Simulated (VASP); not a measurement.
# Ti (P6_3/mmc) in VASP: single point with PBE+U

Aim: the single point of Ti with PBE+U.

Everything below comes from runs of VASP 6.6.1. Logs are shortened: lines on timing, memory, paths and dates and some standing lists are left out, and cuts for length are marked.

### 1 The cell of the first run

It takes space group P6_3/mmc (No. 194, hexagonal). Conventional cell: a = 5.018 Å, b = 5.018 Å, c = 7.961 Å, α = 90.00°, β = 90.00°, γ = 120.00°.

### 2 Single point, PBE+U

The input, INCAR:

```
ALGO = Normal ; EDIFF = 1E-6
ENCUT = 500 ; GGA = PE
GGA_COMPAT = F ; ISIF = 2
ISMEAR = -1 ; LASPH = T
LCHARG = F ; LDAU = T
LDAUJ = 0 ; LDAUL = 2
LDAUPRINT = 1 ; LDAUTYPE = 2
LDAUU = 2 ; LMAXMIX = 4
LREAL = F ; LWAVE = F
NBANDS = 19 ; NELM = 200
PREC = Accurate ; SIGMA = 0.05
```

The input, KPOINTS:

```
k-points
0
Gamma
  6 6 4
```

The input, POSCAR:

```
Ti
1.0
    5.0180090000      0.0000000000      0.0000000000
   -2.5090045000      4.3457232704      0.0000000000
    0.0000000000      0.0000000000      7.9607736000
Ti
2
Direct
    0.3333333333      0.6666666667      0.2500000000
    0.6666666667      0.3333333333      0.7500000000
```

Potentials or basis: VASP PAW PBE potentials, release 64 (Ti_sv).

Command:

```console
$ cat potpaw_PBE.64/Ti_sv/POTCAR > POTCAR
$ mpirun -np 1 vasp_std > vasp.out
```

OUTCAR:

```text
EDIFF = 1E-6
   ENCUT = 500
   GGA = PE
   ISIF = 2
   ISMEAR = -1
   LASPH = T
   LREAL = F
   NELM = 200
   PREC = Accurate

 ion  position               nearest neighbor table
   1  0.333  0.667  0.250-
   2  0.667  0.333  0.750-

  LATTYP: Found a hexagonal cell.
 ALAT       =     5.0180090000
 C/A-ratio  =     1.5864406780

  Lattice vectors:

 A1 = (   5.0180090000,   0.0000000000,   0.0000000000)
 A2 = (  -2.5090045000,   4.3457232704,   0.0000000000)
 A3 = (   0.0000000000,   0.0000000000,   7.9607736000)

Analysis of symmetry for initial positions (statically):
=====================================================================
 Subroutine PRICEL returns:
 Original cell was already a primitive cell.

 Routine SETGRP: Setting up the symmetry group for a
 hexagonal supercell.

 Subroutine GETGRP returns: Found 24 space group operations
 (whereof 12 operations were pure point group operations)
 out of a pool of 24 trial point group operations.

The static configuration has the point symmetry D_3d.
 The point group associated with its full space group is D_6h.

Analysis of symmetry for dynamics (positions and initial velocities):
=====================================================================
 Subroutine PRICEL returns:
 Original cell was already a primitive cell.

 Routine SETGRP: Setting up the symmetry group for a
 hexagonal supercell.

 Subroutine GETGRP returns: Found 24 space group operations
 (whereof 12 operations were pure point group operations)
 out of a pool of 24 trial point group operations.

The dynamic configuration has the point symmetry D_3d.
 The point group associated with its full space group is D_6h.

 Subroutine INISYM returns: Found 24 space group operations
 (whereof 12 operations are pure point group operations),
 and found     1 'primitive' translations

[... 164 lines left out ...]

atom =   2  type =  1  l = 2

 onsite density matrix

spin component  1

  0.1751 -0.0000 -0.0000  0.0000 -0.0000
 -0.0000  0.1831  0.0000 -0.0000  0.0000
 -0.0000  0.0000  0.1671 -0.0000 -0.0000
  0.0000 -0.0000 -0.0000  0.1831 -0.0000
 -0.0000  0.0000 -0.0000 -0.0000  0.1751

spin component  2

  0.1751 -0.0000 -0.0000  0.0000 -0.0000
 -0.0000  0.1831  0.0000 -0.0000  0.0000
 -0.0000  0.0000  0.1671 -0.0000 -0.0000
  0.0000 -0.0000 -0.0000  0.1831 -0.0000
 -0.0000  0.0000 -0.0000 -0.0000  0.1751

 occupancies and eigenvectors

  o =  0.1671  v =  0.0000 -0.0000 -1.0000  0.0000 -0.0000  0.0000  0.0000  0.0000  0.0000  0.0000      0.0000  0.0000  0.0000  0.0000  0.0000  0.0000  0.0000  0.0000  0.0000  0.0000
  o =  0.1671  v =  0.0000  0.0000  0.0000  0.0000  0.0000  0.0000 -0.0000 -1.0000  0.0000 -0.0000      0.0000  0.0000  0.0000  0.0000  0.0000  0.0000  0.0000  0.0000  0.0000  0.0000
  o =  0.1751  v =  0.0000  0.0000  0.0000  0.0000  0.0000  0.0000 -0.0000  0.0000 -0.0000 -1.0000      0.0000  0.0000  0.0000  0.0000  0.0000  0.0000  0.0000  0.0000  0.0000  0.0000
  o =  0.1751  v =  0.0000 -0.0000  0.0000 -0.0000 -1.0000  0.0000  0.0000  0.0000  0.0000  0.0000      0.0000  0.0000  0.0000  0.0000  0.0000  0.0000  0.0000  0.0000  0.0000  0.0000
  o =  0.1751  v =  0.0000  0.0000  0.0000  0.0000  0.0000  1.0000  0.0000  0.0000  0.0000  0.0000      0.0000  0.0000  0.0000  0.0000  0.0000  0.0000  0.0000  0.0000  0.0000  0.0000
  o =  0.1751  v =  1.0000  0.0000  0.0000  0.0000  0.0000  0.0000  0.0000  0.0000  0.0000  0.0000      0.0000  0.0000  0.0000  0.0000  0.0000  0.0000  0.0000  0.0000  0.0000  0.0000
  o =  0.1831  v =  0.0000 -1.0000  0.0000  0.0000  0.0000  0.0000  0.0000  0.0000  0.0000  0.0000      0.0000  0.0000  0.0000  0.0000  0.0000  0.0000  0.0000  0.0000  0.0000  0.0000
  o =  0.1831  v =  0.0000  0.0000  0.0000  0.0000  0.0000  0.0000 -1.0000  0.0000  0.0000  0.0000      0.0000  0.0000  0.0000  0.0000  0.0000  0.0000  0.0000  0.0000  0.0000  0.0000
  o =  0.1831  v =  0.0000  0.0000  0.0000  0.0000  0.0000  0.0000 -0.0000 -0.0000 -1.0000  0.0000      0.0000  0.0000  0.0000  0.0000  0.0000  0.0000  0.0000  0.0000  0.0000  0.0000
  o =  0.1831  v =  0.0000 -0.0000 -0.0000 -1.0000  0.0000  0.0000  0.0000  0.0000  0.0000  0.0000      0.0000  0.0000  0.0000  0.0000  0.0000  0.0000  0.0000  0.0000  0.0000  0.0000

 number of electron      23.9999994 magnetization

 Free energy of the ion-electron system (eV)
  ---------------------------------------------------
  ext. energy  EPLUGINS =         0.00000000
  ---------------------------------------------------
  free energy    TOTEN  =        -2.03962158 eV

  energy without entropy =       -1.78689685  energy(sigma->0) =       -1.91325921

 E-fermi :  -0.6763     XC(G=0):  -5.7574

 val. band max:       -0.6966192318   @ k =   0.3333   0.0000   0.2500
 cond. band min:      -0.6755430643   @ k =   0.3333   0.3333   0.5000
 fundamental gap:      0.0210761676
 Fermi energy:        -0.6763070198

 k-point     1 :       0.0000    0.0000    0.0000
  band No.  band energies     occupation
      1     -59.4437      2.00000
      2     -59.4437      2.00000
      3     -35.6792      2.00000
      4     -35.6792      2.00000
      5     -35.6791      2.00000
      6     -35.6791      2.00000
[... 439 lines left out ...]
      6     -35.6795      2.00000
[... 11 lines left out ...]
     18      -0.3694      0.00431
     19      -0.0903      0.00002

------------------------ aborting loop because EDIFF is reached ----------------------------------------

  FORCE on cell =-STRESS in cart. coord.  units (eV):
  Direction    XX          YY          ZZ          XY          YZ          ZX
  --------------------------------------------------------------------------------------
  -------------------------------------------------------------------------------------
  Total       -5.1271650     -5.1271650     -5.5246491      0.0000000      0.0000000     -0.0000000
  in kB      -47.3193861    -47.3193861    -50.9878274      0.0000000      0.0000000     -0.0000000
  external PRESSURE =     -48.5421999 kB  Pullay stress =       0.0000000 kB

 VOLUME and BASIS-vectors are now :
 -----------------------------------------------------------------------------
  energy-cutoff  :      500.00
  volume of cell :      173.60
      direct lattice vectors                 reciprocal lattice vectors
     5.018009000  0.000000000  0.000000000     0.199282225  0.115055646  0.000000000
    -2.509004500  4.345723270  0.000000000     0.000000000  0.230111293  0.000000000
     0.000000000  0.000000000  7.960773600     0.000000000  0.000000000  0.125615933

 POSITION                                       TOTAL-FORCE (eV/Angst)
 -----------------------------------------------------------------------------------
     -0.00000      2.89715      1.99019         0.000000     -0.000000      0.000000
      2.50900      1.44857      5.97058        -0.000000      0.000000      0.000000
 -----------------------------------------------------------------------------------
    total drift:                                0.000000     -0.000000      0.000000

  FREE ENERGIE OF THE ION-ELECTRON SYSTEM (eV)
  ---------------------------------------------------
  free  energy   TOTEN  =        -2.0396215813 eV

  energy  without entropy=       -1.7868968459  energy(sigma->0) =       -1.91325921
```

OSZICAR:

```text
N       E                     dE             d eps       ncg     rms          rms(c)
DAV:   1     0.192379448888E+03    0.19238E+03   -0.12324E+04   982   0.106E+03
DAV:   2     0.217174723158E+02   -0.17066E+03   -0.16858E+03   832   0.318E+02
DAV:   3    -0.236617134463E+01   -0.24084E+02   -0.23684E+02  1509   0.922E+01
[... 23 lines left out ...]
DAV:  27    -0.203961639474E+01    0.19925E-04   -0.18822E-04  1366   0.568E-02    0.128E-02
DAV:  28    -0.203961698964E+01   -0.59490E-06   -0.56312E-05  1177   0.283E-02    0.227E-03
DAV:  29    -0.203961989539E+01   -0.29057E-05   -0.15550E-05  1023   0.941E-03    0.303E-03
DAV:  30    -0.203962106780E+01   -0.11724E-05   -0.93324E-06   910   0.467E-03    0.346E-03
DAV:  31    -0.203962158132E+01   -0.51353E-06   -0.59094E-06   712   0.278E-03
   1 F= -.20396216E+01 E0= -.19132592E+01  d E =-.252725E+00
```

Wall time 3.5 min (1 thread of Intel Xeon 8481C, shared host); peak memory 0.3 GiB.

Results:

```yaml
Free_energy: -2.0396 eV
Pressure: -4.9 GPa
Band_gap_on_the_k_mesh: zero (bands 12 and 13 overlap by 0.08 eV)
```

Stress tensor (GPa, compression positive):
```
-4.73  0.00  0.00
 0.00 -4.73  0.00
 0.00  0.00 -5.10
```

Eigenvalues of the final occupation matrices:
| site | spin | trace | eigenvalues |
| --- | --- | --- | --- |
| site 1 d | 1 | 0.88 | 0.17 0.18 0.18 0.18 0.18 |
| site 1 d | 2 | 0.88 | 0.17 0.18 0.18 0.18 0.18 |
| site 2 d | 1 | 0.88 | 0.17 0.18 0.18 0.18 0.18 |
| site 2 d | 2 | 0.88 | 0.17 0.18 0.18 0.18 0.18 |

Caveat: the cell stands under tension; U without spin polarisation on a metal has little footing; the U is typed as a test and isn't derived for this compound.

The gap in the log of VASP goes by the Fermi energy; the results here count the filled bands.